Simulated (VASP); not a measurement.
# FeSi (P2_13) in VASP: vibrations by perturbation theory with PBE

Aim: the vibrations by perturbation theory of FeSi with PBE.

Program: VASP 6.6.1. These are calculated values, not measurements. Logs are shortened: lines on timing, memory, paths and dates and some standing lists are left out, and cuts for length are marked.

## Step 1: The cell of the first run

It takes space group P2_13 (No. 198, cubic). The conventional cell has a = 4.551 Å, b = 4.551 Å, c = 4.551 Å, α = 90.00°, β = 90.00°, γ = 90.00°. Within 3.1 Å of Fe (site symmetry 3) lie 7 Si at 2.31 to 2.59 Å and 6 Fe at 2.79 Å. Within 3.1 Å of Si (site symmetry 3) lie 7 Fe at 2.31 to 2.59 Å and 6 Si at 2.82 Å.

## Step 2: Vibrations by perturbation theory, PBE

Contents of INCAR:

```
SYSTEM = FeSi
ALGO = Normal
EDIFF = 1E-8
ENCUT = 520
GGA = PE
IBRION = 8
ISIF = 2
ISMEAR = 0
KPAR = 2
LASPH = .True.
LCHARG = .True.
LREAL = .False.
LWAVE = .False.
NBANDS = 34
NELM = 60
NSW = 1
PREC = Accurate
SIGMA = 0.01
```

Contents of KPOINTS:

```
k-points
0
Gamma
  8 8 8
  0 0 0
```

Contents of POSCAR:

```
FeSi
1.0
    4.5507000000      0.0000000000      0.0000000000
    0.0000000000      4.5507000000      0.0000000000
    0.0000000000      0.0000000000      4.5507000000
Fe Si
4 4
Direct
    0.1322402737      0.1322402737      0.1322402737
    0.3677597263      0.8677597263      0.6322402737
    0.6322402737      0.3677597263      0.8677597263
    0.8677597263      0.6322402737      0.3677597263
    0.8390572597      0.8390572597      0.8390572597
    0.6609427403      0.1609427403      0.3390572597
    0.3390572597      0.6609427403      0.1609427403
    0.1609427403      0.3390572597      0.6609427403
```

Potentials or basis: VASP PAW PBE potentials, release 64 (Fe, Si).

Run with:

```sh
$ cat potpaw_PBE.64/Fe/POTCAR potpaw_PBE.64/Si/POTCAR > POTCAR
$ mpirun -np 2 vasp_std > vasp.out
```

OUTCAR:

```text
SYSTEM = FeSi
   EDIFF = 1E-8
   ENCUT = 520
   GGA = PE
   IBRION = 8
   ISIF = 2
   ISMEAR = 0
   LASPH = .True.
   LREAL = .False.
   NELM = 60
   NSW = 1
   PREC = Accurate

 ion  position               nearest neighbor table
   1  0.132  0.132  0.132-   5 2.31   6 2.35   7 2.35   8 2.35   7 2.59   8 2.59   6 2.59   2 2.79
                             4 2.79   2 2.79   4 2.79   3 2.79   3 2.79
   2  0.368  0.868  0.632-   6 2.31   5 2.35   7 2.35   8 2.35   7 2.59   8 2.59   5 2.59   1 2.79
                             3 2.79   1 2.79   3 2.79   4 2.79   4 2.79
   3  0.632  0.368  0.868-   7 2.31   6 2.35   5 2.35   8 2.35   8 2.59   6 2.59   5 2.59   4 2.79
                             2 2.79   2 2.79   4 2.79   1 2.79   1 2.79
   4  0.868  0.632  0.368-   8 2.31   6 2.35   7 2.35   5 2.35   6 2.59   5 2.59   7 2.59   3 2.79
                             1 2.79   1 2.79   3 2.79   2 2.79   2 2.79
   5  0.839  0.839  0.839-   1 2.31   2 2.35   3 2.35   4 2.35   3 2.59   4 2.59   2 2.59   6 2.82
                             7 2.82   8 2.82   6 2.82   8 2.82   7 2.82
   6  0.661  0.161  0.339-   2 2.31   1 2.35   3 2.35   4 2.35   3 2.59   4 2.59   1 2.59   8 2.82
                             5 2.82   5 2.82   7 2.82   7 2.82   8 2.82
   7  0.339  0.661  0.161-   3 2.31   2 2.35   1 2.35   4 2.35   4 2.59   2 2.59   1 2.59   8 2.82
                             5 2.82   8 2.82   6 2.82   6 2.82   5 2.82
   8  0.161  0.339  0.661-   4 2.31   2 2.35   3 2.35   1 2.35   2 2.59   1 2.59   3 2.59   7 2.82
                             5 2.82   7 2.82   5 2.82   6 2.82   6 2.82

  LATTYP: Found a simple cubic cell.
[... 1174 lines left out ...]
  4Z     0.187375   -0.655959    1.665175    0.495742   -0.181195    0.285277   -0.652728    0.501465    3.004682    0.039955   -0.046992  -12.718849   -0.083970    1.521658    3.917581    0.021945    0.586276    0.798244   -1.430049   -0.064181    1.207261    1.421729   -1.661071    1.840629
  5X     1.842096    1.664133    1.422166    3.916308   -0.589707    1.431550    1.202044    1.521188   -0.018966    0.789520   -0.067388   -0.087481  -10.133043   -2.492160   -2.493187   -0.106617   -0.145293   -0.058719    1.606562    0.058016   -0.048052    0.883129    0.051211   -0.147311
  5Y     1.422166    1.842096    1.664133   -0.087481    0.789520   -0.067388    1.431550    3.916308   -0.589707   -0.018966    1.202044    1.521188   -2.493187  -10.133043   -2.492160   -0.147311    0.883129    0.051211   -0.058719   -0.106617   -0.145293   -0.048052    1.606562    0.058016
  5Z     1.664133    1.422166    1.842096    1.521188   -0.018966    1.202044   -0.067388   -0.087481    0.789520   -0.589707    1.431550    3.916308   -2.492160   -2.493187  -10.133043    0.058016   -0.048052    1.606562    0.051211   -0.147311    0.883129   -0.145293   -0.058719   -0.106617
  6X     3.916308   -0.589707   -1.431550    1.842096    1.664133   -1.422166    0.789520   -0.067388    0.087481    1.202044    1.521188    0.018966   -0.106617   -0.145293    0.058719  -10.133043   -2.492160    2.493187    0.883129    0.051211    0.147311    1.606562    0.058016    0.048052
  6Y    -0.087481    0.789520    0.067388    1.422166    1.842096   -1.664133   -0.018966    1.202044   -1.521188    1.431550    3.916308    0.589707   -0.147311    0.883129   -0.051211   -2.493187  -10.133043    2.492160   -0.048052    1.606562   -0.058016   -0.058719   -0.106617    0.145293
  6Z    -1.521188    0.018966    1.202044   -1.664133   -1.422166    1.842096    0.589707   -1.431550    3.916308    0.067388    0.087481    0.789520   -0.058016    0.048052    1.606562    2.492160    2.493187  -10.133043    0.145293    0.058719   -0.106617   -0.051211    0.147311    0.883129
  7X     1.202044   -1.521188    0.018966    0.789520    0.067388    0.087481    1.842096   -1.664133   -1.422166    3.916308    0.589707   -1.431550    1.606562   -0.058016    0.048052    0.883129   -0.051211    0.147311  -10.133043    2.492160    2.493187   -0.106617    0.145293    0.058719
  7Y    -1.431550    3.916308   -0.589707    0.018966    1.202044    1.521188   -1.422166    1.842096    1.664133    0.087481    0.789520   -0.067388    0.058719   -0.106617   -0.145293    0.048052    1.606562    0.058016    2.493187  -10.133043   -2.492160    0.147311    0.883129    0.051211
  7Z     0.067388   -0.087481    0.789520    0.589707    1.431550    3.916308   -1.664133    1.422166    1.842096   -1.521188   -0.018966    1.202044   -0.051211   -0.147311    0.883129    0.145293   -0.058719   -0.106617    2.492160   -2.493187  -10.133043   -0.058016   -0.048052    1.606562
  8X     0.789520    0.067388   -0.087481    1.202044   -1.521188   -0.018966    3.916308    0.589707    1.431550    1.842096   -1.664133    1.422166    0.883129   -0.051211   -0.147311    1.606562   -0.058016   -0.048052   -0.106617    0.145293   -0.058719  -10.133043    2.492160   -2.493187
  8Y     0.018966    1.202044   -1.521188   -1.431550    3.916308    0.589707    0.087481    0.789520    0.067388   -1.422166    1.842096   -1.664133    0.048052    1.606562   -0.058016    0.058719   -0.106617    0.145293    0.147311    0.883129   -0.051211    2.493187  -10.133043    2.492160
  8Z    -0.589707   -1.431550    3.916308   -0.067388    0.087481    0.789520    1.521188    0.018966    1.202044    1.664133   -1.422166    1.842096   -0.145293    0.058719   -0.106617    0.051211    0.147311    0.883129    0.058016    0.048052    1.606562   -2.492160    2.493187  -10.133043

 Eigenvectors and eigenvalues of the dynamical matrix
 ----------------------------------------------------

   1 f  =   12.709483 THz    79.856036 2PiTHz  423.942714 cm-1    52.562174 meV
             X         Y         Z           dx          dy          dz
      0.601786  0.601786  0.601786     0.156816   -0.098671   -0.033362
      1.673564  3.948914  2.877136     0.090764    0.090978   -0.190243
      2.877136  1.673564  3.948914     0.046379   -0.038647   -0.205701
      3.948914  2.877136  1.673564     0.112432    0.151002   -0.017903
      3.818298  3.818298  3.818298    -0.004942    0.012379   -0.088801
      3.007752  0.732402  1.542948    -0.385407   -0.431872    0.403944
      1.542948  3.007752  0.732402    -0.281437    0.358118    0.314902
      0.732402  1.542948  3.007752     0.099028   -0.086133    0.000241
[... 243 lines left out ...]
  24 f/i=    0.005267 THz     0.033093 2PiTHz    0.175683 cm-1     0.021782 meV
             X         Y         Z           dx          dy          dz
      0.601786  0.601786  0.601786    -0.022448    0.021040    0.406538
      1.673564  3.948914  2.877136    -0.022619    0.021342    0.406512
      2.877136  1.673564  3.948914    -0.022603    0.021050    0.406521
      3.948914  2.877136  1.673564    -0.022432    0.021351    0.406529
      3.818298  3.818298  3.818298    -0.016124    0.014965    0.288613
      3.007752  0.732402  1.542948    -0.015869    0.015145    0.288616
      1.542948  3.007752  0.732402    -0.015860    0.014951    0.288603
      0.732402  1.542948  3.007752    -0.016115    0.015131    0.288626

--------------------------------------------------------------------------------------------------------

 ELASTIC MODULI CONTR FROM IONIC RELAXATION (kBar)
 Direction    XX          YY          ZZ          XY          YZ          ZX
 --------------------------------------------------------------------------------
 XX        -392.1186    -83.7448    -83.7448      0.0000     -0.0000      0.0000
 YY         -83.7448   -392.1186    -83.7448     -0.0000      0.0000      0.0000
 ZZ         -83.7448    -83.7448   -392.1186     -0.0000      0.0000      0.0000
 XY           0.0000      0.0000     -0.0000    -60.4130      0.0000     -0.0000
 YZ           0.0000      0.0000     -0.0000      0.0000    -60.4130      0.0000
 ZX           0.0000     -0.0000      0.0000     -0.0000      0.0000    -60.4130
 --------------------------------------------------------------------------------
```

stdout:

```text
POSCAR found type information on POSCAR FeSi
 POSCAR found :  2 types and       8 ions
 scaLAPACK will be used
 LDA part: xc-table for (Slater+PW92), standard interpolation
 POSCAR, INCAR and KPOINTS ok, starting setup
 FFT: planning ... GRIDC
 FFT: planning ... GRID_SOFT
 FFT: planning ... GRID
 WAVECAR not read
 entering main loop
 Linear response reoptimize wavefunctions to high precision
 Linear response DOF=           2
 Linear response progress:
 first order change of Fermi-energy   0.36551E-01
 force on displaced ion       1 direction 1 : -12.719   0.040   0.047
 Linear response progress:
 first order change of Fermi-energy   0.17057E+00
 force on displaced ion       5 direction 1 : -10.133  -2.492  -2.493
 Linear response finished
```

It took 10 min on 2 MPI ranks of Intel Xeon 6975P-C (Granite Rapids), shared host; peak memory 1.4 GiB.

What came out:

```yaml
Highest_phonon_frequency_at_Γ: 424 cm⁻¹
```

Phonon frequencies in cm⁻¹ (negative: imaginary):
```csv
q point,frequencies
"(0.000, 0.000, 0.000)",0 0 0 192 192 206 206 206 212 277 277 277 302 302 302 304 304 320 320 320 371 424 424 424
```

Caveat: the cell stands under pressure or tension, which shifts response properties; the run has no spin polarisation.
